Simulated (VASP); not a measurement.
# Ti2C (R-3m) in VASP: a series of runs

Ti2C is run at these levels: PBEsol; tasks: relaxation of shape and atoms at fixed volume, single point.

Everything below comes from runs of VASP 6.6.1. Logs are shortened: lines on timing, memory, paths and dates and some standing lists are left out, and cuts for length are marked.

### Step 1. The cell of the first run

The structure is trigonal, space group R-3m (No. 166). The conventional cell has a = 3.083 Å, b = 3.083 Å, c = 14.460 Å, α = 90.00°, β = 90.00°, γ = 120.00°. Within 2.9 Å of Ti (site symmetry 3m) lie 3 C at 2.12 Å and 3 Ti at 2.90 Å. Within 2.8 Å of C (site symmetry -3m) lie 6 Ti at 2.12 Å.

### Step 2. Relaxation of shape and atoms at fixed volume, PBEsol (13.23 Å³/atom)

INCAR reads:

```
SYSTEM = Ti2C
ALGO = Normal
EDIFF = 1E-6
EDIFFG = -0.01
ENCUT = 600
GGA = PS
IBRION = 2
ISIF = 4
ISMEAR = 0
LASPH = .TRUE.
LCHARG = .FALSE.
LREAL = .FALSE.
LWAVE = .FALSE.
NELM = 100
NSW = 50
PREC = Accurate
SIGMA = 0.1
```

KPOINTS reads:

```
k-points
0
G
  18 18 18
  0 0 0
```

POSCAR reads:

```
Ti2C
1.0
    1.5415174851      0.8899955350      4.8200008942
   -1.5415174851      0.8899955350      4.8200008942
    0.0000000000     -1.7799910700      4.8200008942
Ti C
2 1
Direct
    0.2458180107      0.2458180107      0.2458180107
    0.7541819893      0.7541819893      0.7541819893
    0.5000000000      0.5000000000      0.5000000000
```

Potentials or basis: VASP PAW PBE potentials, release 64 (Ti_sv, C).

Run with:

```bash
$ cat potpaw_PBE.64/Ti_sv/POTCAR potpaw_PBE.64/C/POTCAR > POTCAR
$ mpirun -np 1 vasp_std > vasp.out
```

OUTCAR:

```text
SYSTEM = Ti2C
   EDIFF = 1E-6
   EDIFFG = -0.01
   ENCUT = 600
   GGA = PS
   IBRION = 2
   ISIF = 4
   ISMEAR = 0
   LASPH = .TRUE.
   LREAL = .FALSE.
   NELM = 100
   NSW = 50
   PREC = Accurate

 ion  position               nearest neighbor table
   1  0.246  0.246  0.246-   3 2.12   3 2.12   3 2.12   2 2.90   2 2.90   2 2.90
   2  0.754  0.754  0.754-   3 2.12   3 2.12   3 2.12   1 2.90   1 2.90   1 2.90
   3  0.500  0.500  0.500-   1 2.12   1 2.12   2 2.12   2 2.12   1 2.12   2 2.12

  LATTYP: Found a trigonal (rhomboedric) cell.
 ALAT       =     5.1381686260
 COS(alpha) =     0.8199843760

  Lattice vectors:

 A1 = (   1.5415174851,   0.8899955350,   4.8200008942)
 A2 = (  -1.5415174851,   0.8899955350,   4.8200008942)
 A3 = (   0.0000000000,  -1.7799910700,   4.8200008942)

Analysis of symmetry for initial positions (statically):
=====================================================================
 Subroutine PRICEL returns:
 Original cell was already a primitive cell.

 Routine SETGRP: Setting up the symmetry group for a
 trigonal (rhombohedral) supercell.

 Subroutine GETGRP returns: Found 12 space group operations
 (whereof 12 operations were pure point group operations)
 out of a pool of 12 trial point group operations.

The static configuration has the point symmetry D_3d.

Analysis of symmetry for dynamics (positions and initial velocities):
=====================================================================
 Subroutine PRICEL returns:
 Original cell was already a primitive cell.

 Routine SETGRP: Setting up the symmetry group for a
 trigonal (rhombohedral) supercell.

 Subroutine GETGRP returns: Found 12 space group operations
 (whereof 12 operations were pure point group operations)
 out of a pool of 12 trial point group operations.

The dynamic configuration has the point symmetry D_3d.

 Subroutine INISYM returns: Found 12 space group operations
 (whereof 12 operations are pure point group operations),
 and found     1 'primitive' translations

----------------------------------------------------------------------------------------

                                     Primitive cell

  volume of cell :      39.6766

  direct lattice vectors                    reciprocal lattice vectors
     1.541517485  0.889995535  4.820000894     0.324355711  0.187266857  0.069156280
    -1.541517485  0.889995535  4.820000894    -0.324355711  0.187266857  0.069156280
     0.000000000 -1.779991070  4.820000894     0.000000000 -0.374533714  0.069156280

  length of vectors
     5.138168626  5.138168626  5.138168626     0.380864929  0.380864929  0.380864929

  position of ions in fractional coordinates (direct lattice)
     0.245818011  0.245818011  0.245818011
     0.754181989  0.754181989  0.754181989
     0.500000000  0.500000000  0.500000000

  ion indices of the primitive-cell ions
   primitive index   ion index
                 1           1
                 2           2
                 3           3

----------------------------------------------------------------------------------------

 KPOINTS: k-points

Automatic generation of k-mesh.
 Grid dimensions read from file:
 generate k-points for:   18   18   18

 Generating k-lattice:

  Cartesian coordinates                     Fractional coordinates (reciprocal lattice)
     0.018019762  0.010403714  0.003842016     0.055555556  0.000000000 -0.000000000
    -0.018019762  0.010403714  0.003842016     0.000000000  0.055555556 -0.000000000
     0.000000000 -0.020807429  0.003842016    -0.000000000 -0.000000000  0.055555556

  Length of vectors
     0.021159163  0.021159163  0.021159163

  Shift w.r.t. Gamma in fractional coordinates (k-lattice)
     0.000000000  0.000000000  0.000000000

 Subroutine IBZKPT returns following result:
 ===========================================

 Found    580 irreducible k-points:

 Following reciprocal coordinates:
            Coordinates               Weight
  0.000000  0.000000  0.000000      1.000000
  0.055556 -0.000000  0.000000      6.000000
  0.111111 -0.000000  0.000000      6.000000
  0.166667  0.000000  0.000000      6.000000
  0.222222  0.000000  0.000000      6.000000
  0.277778 -0.000000  0.000000      6.000000
[... 16 lines left out ...]
 -0.277778  0.055556  0.000000     12.000000
 -0.222222  0.055556  0.000000     12.000000
 [... further k-points ...]
   k-points           NKPTS =    580   k-points in BZ     NKDIM =    580   number of bands    NBANDS=     18
   number of dos      NEDOS =    301   number of ions     NIONS =      3
   total plane-waves  NPLWV =  74088
   dimension x,y,z NGX =    42 NGY =   42 NGZ =   42
   dimension x,y,z NGXF=    84 NGYF=   84 NGZF=   84
   ions per type =               2   1
   NGX,Y,Z   is equivalent  to a cutoff of  13.59, 13.59, 13.59 a.u.
   NGXF,Y,Z  is equivalent  to a cutoff of  27.18, 27.18, 27.18 a.u.
 SYSTEM =  Ti2C
   PREC   = accura    normal or accurate (medium, high low for compatibility)
   ISTART =      0    job   : 0-new  1-cont  2-samecut
   ICHARG =      2    charge: 1-file 2-atom 10-const
   ISPIN  =      1    spin polarized calculation?
   LNONCOLLINEAR =      F non collinear calculations
   LSORBIT =      F    spin-orbit coupling
   LASPH  =      T    aspherical Exc in radial PAW
   ENCUT  =  600.0 eV  44.10 Ry    6.64 a.u.  10.26 10.26 10.26*2*pi/ulx,y,z
   NELM   =    100;   NELMIN=  2; NELMDL= -5     # of ELM steps
   EDIFF  = 0.1E-05   stopping-criterion for ELM
   LREAL  =      F    real-space projection
   EDIFFG = -.1E-01   stopping-criterion for IOM
   NSW    =     50    number of steps for IOM
   IBRION =      2    ionic relax: 0-MD 1-quasi-New 2-CG
   NFREE  =      1    steps in history (QN), initial steepest desc. (CG)
   ISIF   =      4    stress and relaxation
   ISYM   =      2    0-nonsym 1-usesym 2-fastsym
   POTIM  = 0.5000    time-step for ionic-motion
   TEBEG  =    0.0;   TEEND  =   0.0 temperature during run
   PSTRESS=    0.0 pullay stress
   NELECT =      28.0000    total number of electrons
   NUPDOWN=      -1.0000    fix difference up-down
   EMIN   =  10.00;   EMAX   =-10.00  energy-range for DOS
   EFERMI =   0.00;   METHOD = LEGACY
   ISMEAR =     0;   SIGMA  =   0.10  broadening in eV -4-tet -1-fermi 0-gaus
   EFERMI_NEDOS =   21; number of points for ismear=-14 and -15
   IALGO  =     38    algorithm
   IMIX   =      4    mixing-type and parameters
     AMIX     =   0.40;   BMIX     =  1.00
     AMIX_MAG =   1.60;   BMIX_MAG =  1.00
  volume/ion in A,a.u.               =      13.23        89.25
  Fermi-wavevector in a.u.,A,eV,Ry     =   1.457525  2.754323 28.903925  2.124379
  Thomas-Fermi vector in A             =   2.574316
   LORBIT       =      0    0 simple, 1 ext, 2 COOP (PROOUT), +10 PAW based schemes
   GGA     = PS    functional components
   LHFCALC =     F    Hartree Fock is set to
   AEXX    =    0.0000 exact exchange contribution
   IVDW    =     0    specifies the selected vdW correction
   LEPSILON=     F    determine dielectric tensor
   LRPA    =     F    only Hartree local field effects (RPA)
 conjugate gradient relaxation of ions
 non-spin polarized calculation
 Gauss-broadening in eV      SIGMA  =   0.10
  energy-cutoff  :      600.00
  volume of cell :       39.68
 maximum number of plane-waves:      1339
 NGX is ok and might be reduce to    42

--------------------------------------- Ionic step        1  -------------------------------------------

 number of electron      28.0000002 magnetization

 Free energy of the ion-electron system (eV)
  ---------------------------------------------------
  ext. energy  EPLUGINS =         0.00000000
  ---------------------------------------------------
  free energy    TOTEN  =       -28.41102429 eV

  energy without entropy =      -28.40130576  energy(sigma->0) =      -28.40616503

------------------------ aborting loop because EDIFF is reached ----------------------------------------

  FORCE on cell =-STRESS in cart. coord.  units (eV):
  Direction    XX          YY          ZZ          XY          YZ          ZX
  --------------------------------------------------------------------------------------
  -------------------------------------------------------------------------------------
  Total       -1.3488235     -1.3488235     -1.3084113      0.0000000      0.0000000      0.0000000
  in kB      -54.4666969    -54.4666969    -52.8348185      0.0000000      0.0000000      0.0000000
  external PRESSURE =     -53.9227374 kB  Pullay stress =       0.0000000 kB
[... 96 lines left out ...]
  energy  without entropy=      -28.4058435413  energy(sigma->0) =      -28.41066128

--------------------------------------- Ionic step        4  -------------------------------------------

 number of electron      27.9999999 magnetization

 Free energy of the ion-electron system (eV)
  ---------------------------------------------------
  ext. energy  EPLUGINS =         0.00000000
  ---------------------------------------------------
  free energy    TOTEN  =       -28.41580547 eV

  energy without entropy =      -28.40612889  energy(sigma->0) =      -28.41096718

 E-fermi :   8.2326     XC(G=0): -11.9459

 val. band max:        8.2297538796   @ k =  -0.3889   0.4444   0.2222
 cond. band min:       8.2337756170   @ k =  -0.1111  -0.4444   0.0556
 fundamental gap:      0.0040217374
 Fermi energy:         8.2326303141

 k-point     1 :       0.0000    0.0000    0.0000
  band No.  band energies     occupation
      1     -48.2893      2.00000
      2     -48.1859      2.00000
      3     -24.9752      2.00000
      4     -24.4418      2.00000
      5     -24.4418      2.00000
      6     -24.4069      2.00000
[... 10 lines left out ...]
     17      10.1485      0.00000
     18      10.1485      0.00000
[... 466 lines left out ...]
      2     -48.1772      2.00000
      3     -24.8830      2.00000
      4     -24.6198      2.00000
      5     -24.5440      2.00000
      6     -24.4859      2.00000
[... 10 lines left out ...]
     17       9.7048      0.00000
     18      10.4982      0.00000

 [... further k-points ...]

------------------------ aborting loop because EDIFF is reached ----------------------------------------

  FORCE on cell =-STRESS in cart. coord.  units (eV):
  Direction    XX          YY          ZZ          XY          YZ          ZX
  --------------------------------------------------------------------------------------
  -------------------------------------------------------------------------------------
  Total       -0.9956289     -0.9956289     -0.9554825     -0.0000000     -0.0000000      0.0000000
  in kB      -40.2043844    -40.2043844    -38.5832390     -0.0000000     -0.0000000      0.0000000
  external PRESSURE =     -39.6640026 kB  Pullay stress =       0.0000000 kB
[... 18 lines left out ...]
  FREE ENERGIE OF THE ION-ELECTRON SYSTEM (eV)
  ---------------------------------------------------
  free  energy   TOTEN  =       -28.4158054740 eV

  energy  without entropy=      -28.4061288915  energy(sigma->0) =      -28.41096718

 reached required accuracy - stopping structural energy minimisation
```

Wall time 77 min (1 thread of AMD EPYC 7R13, shared host); peak memory 0.65 GiB.

Results:

* Free energy: -28.4158 eV
* Energy gained by relaxing: 1.6 meV/atom
* Ionic steps: 4
* Pressure after relaxing: -4.0 GPa
* Band gap on the k mesh: zero (bands 14 and 15 overlap by 0.96 eV)

Stress tensor (GPa, compression positive):
```
-4.02  0.00  0.00
 0.00 -4.02  0.00
 0.00  0.00 -3.86
```

The path:
```
step  energy change (eV)  largest force (eV/Å)  pressure (GPa)  volume (Å³)
   1              0.0000                0.2908           -5.39        39.68
   2             -0.0044                0.0180           -4.15        39.68
   3             -0.0045                0.0033           -4.08        39.68
   4             -0.0048                0.0009           -3.97        39.68
```

Final structure:
```
Ti C
1.0
     1.53924    0.88868    4.83429
    -1.53924    0.88868    4.83429
     0.00000   -1.77736    4.83429
Ti C
2 1
Cartesian
  0.0000 0.0000 3.5491
  0.0000 0.0000 10.9537
  0.0000 0.0000 7.2514
```

Levels at points of the mesh, in eV from the Fermi level:
| k point | band 10 | band 11 | band 12 | band 13 | band 14 | band 15 | band 16 | band 17 | band 18 |
| --- | --- | --- | --- | --- | --- | --- | --- | --- | --- |
| (0.00, 0.00, 0.00) | -4.89 | -2.59 | -2.59 | -2.04 | 0.47 | 0.47 | 0.97 | 1.92 | 1.92 |
| (0.50, 0.00, 0.00) | -4.72 | -3.00 | -2.48 | -1.30 | -0.93 | 0.10 | 1.87 | 2.71 | 2.83 |
| (0.50, 0.50, 0.00) | -5.06 | -2.86 | -2.64 | -1.67 | -0.85 | 0.86 | 2.48 | 2.84 | 3.00 |
| (0.50, 0.50, 0.50) | -5.67 | -2.45 | -2.45 | -0.96 | 0.18 | 0.83 | 0.83 | 1.74 | 1.74 |

Caveat: the PAW data sets were made with another functional, which shifts forces and pressure a little.

### Step 3. Single point, PBEsol (11.30 Å³/atom)

This run uses another cell than the first one, of 11.30 Å³/atom.

INCAR reads:

```
SYSTEM = Ti2C
PREC     = Accurate       ! precision mode
ENCUT    = 520            ! plane-wave cutoff, eV
EDIFF    = 1E-7           ! SCF threshold, eV
ISMEAR   = 0              ! smearing method
SIGMA    = 0.1            ! smearing width, eV
LREAL    = .False.        ! projectors in reciprocal space
LASPH    = .True.         ! aspherical terms in the spheres
NELM     = 60             ! most SCF steps
ALGO     = Normal         ! electronic algorithm
ISIF     = 2              ! what is computed and relaxed
LWAVE    = .False.        ! write WAVECAR
LCHARG   = .True.         ! write CHGCAR
GGA      = PS             ! functional
LELF     = .True.         ! ELF
LVHAR    = .True.       
NBANDS   = 21             ! bands
```

KPOINTS reads:

```
regular mesh
0
Gamma
  18 18 18
  0 0 0
```

POSCAR reads:

```
Ti2C
1.0
    1.4725981987      0.8502049664      4.5125387764
   -1.4725981987      0.8502049664      4.5125387764
    0.0000000000     -1.7004099328      4.5125387764
Ti C
2 1
Direct
    0.2502762345      0.2502762345      0.2502762345
    0.7497237655      0.7497237655      0.7497237655
    0.5000000000      0.5000000000      0.5000000000
```

Potentials or basis: VASP PAW PBE potentials, release 64 (Ti_sv, C).

Run with:

```bash
$ cat potpaw_PBE.64/Ti_sv/POTCAR potpaw_PBE.64/C/POTCAR > POTCAR
$ mpirun -np 1 vasp_std > vasp.out
```

Wall time 46 min (1 thread of Intel Xeon 8259CL, shared host); peak memory 0.47 GiB.

It converged, with:

```
Free energy            : -28.1155 eV
Pressure               : 24.5 GPa
Largest force          : 0.034 eV/Å
Band gap on the k mesh : zero (bands 14 and 15 overlap by 1.10 eV)
```

Forces on the atoms (eV/Å):
```
Ti   0.000  0.000  0.034
Ti   0.000  0.000 -0.034
C    0.000  0.000  0.000
```

Levels at points of the mesh, in eV from the Fermi level:
```tsv
k point	band 11	band 12	band 13	band 14	band 15	band 16	band 17	band 18
(0.00, 0.00, 0.00)	-2.62	-2.62	-1.65	0.51	0.51	1.24	2.37	2.37
(0.50, 0.00, 0.00)	-3.40	-2.41	-1.44	-1.17	0.38	1.86	2.85	3.59
(0.50, 0.50, 0.00)	-3.04	-2.72	-2.05	-1.01	1.32	2.96	3.50	3.81
(0.50, 0.50, 0.50)	-2.34	-2.34	-0.35	-0.28	0.98	0.98	2.13	2.13
```

Caveat: the cell stands under pressure; the PAW data sets were made with another functional, which shifts forces and pressure a little.

(Continued in part 2 of 2.)
